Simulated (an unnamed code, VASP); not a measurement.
TaC2 in VASP and in the unnamed code

```
CELL_PARAMETERS angstrom
3.22391 0.00000 0.00000
-1.61195 2.79199 0.00000
0.00000 0.00000 5.47069
ATOMIC_POSITIONS crystal
Ta 0.00000 0.00000 0.00000
C 0.33333 0.66667 0.19607
C 0.66667 0.33333 0.80393
```

Change from the starting cell: species swapped into the TiSe2 type (P-3m1, No. 164).

Alike in both runs: task relaxation of cell and atoms; functional PBE; k mesh 18 × 18 × 8; occupations gaussian, width 0.1 eV; no spin polarisation.

```csv
,VASP,unnamed code
version,VASP 6.6.1,unnamed code
potentials or method,"VASP PAW PBE potentials, release 64 (Ta_pv, C)","scalar-relativistic, plane waves, PAW"
plane-wave cutoff (eV),600,420
valence electrons in the cell,19,21
```

VASP gave:

```
gap on the k mesh at the Fermi level, each at its own relaxed structure (eV)  : none
relaxed volume (Å³/atom)                                                      : 16.48
relaxed length of the cell vector where the two differ most in proportion (Å) : 5.462
```

What did the unnamed code give for the same quantities?

gap on the k mesh at the Fermi level, each at its own relaxed structure (eV): none; relaxed volume (Å³/atom): 16.74; relaxed length of the cell vector where the two differ most in proportion (Å): 5.556.

A gap of «none» marks a metal or a gap that the smearing closes. VASP's potentials hold 19 valence electrons a cell and the unnamed code's 21, so a difference there can come from the potentials and not from the codes.

Spin-orbit coupling is off throughout.

Time and hardware:

|  | VASP | unnamed code |
| --- | --- | --- |
| wall time | not given | 69 s |
| run on | 1 core | 1 thread |
| processor | Intel Xeon 8259CL | Intel Xeon Platinum 8488C (Sapphire Rapids) |
| launch command | `mpirun -np 1 vasp_std > vasp.out` | `dft run input.yaml --threads 1 --pin off --max-ram 2560MiB --backend cpu --events-out ev --progress --plain --runs-dir out` |

Each time is that of a single run on a shared host, so it is rough. The unnamed code's time covers its whole relaxation, of 7 steps. The unnamed code was a development build. These times show the scale of the cost.
